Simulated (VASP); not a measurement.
A run of VASP 6.6.1 is set up as follows.

Contents of INCAR:

```
SYSTEM = Mn
PREC = Accurate
ENCUT = 520
EDIFF = 1E-6
ISMEAR = 0
SIGMA = 0.1
LREAL = .FALSE.
LASPH = .TRUE.
NELM = 100
ALGO = Normal
ISIF = 2
LWAVE = .FALSE.
LCHARG = .FALSE.
GGA = PS
NBANDS = 12
```

Contents of KPOINTS:

```
Automatic mesh
0
G
  24 24 24
  0 0 0
```

File POSCAR:

```
Mn
1.0
    2.2519209841      0.0000000000      0.0000000000
    0.0000000000      2.2519209841      0.0000000000
    0.0000000000      0.0000000000      2.2519209841
Mn
1
Direct
    0.0000000000      0.0000000000      0.0000000000
```

Potentials or basis: VASP PAW PBE potentials, release 64 (Mn_pv).

The run is started by

```bash
$ cat potpaw_PBE.64/Mn_pv/POTCAR > POTCAR
$ mpirun -np 1 vasp_std > vasp.out
```

(1) Predict the band gap on the k mesh.

(2) Estimate the pressure.

## Answers

(1) zero (an odd number of electrons rules out a gap without spin polarisation).

(2) 0.4 GPa.

Caveat: the PAW data sets were made with another functional, which shifts forces and pressure a little; the run has no spin polarisation.

The PBEsol single point behind this took 19 s (wall time) on one MPI rank of Intel Xeon 6975P-C (Granite Rapids). The host was shared, so the time is rough.
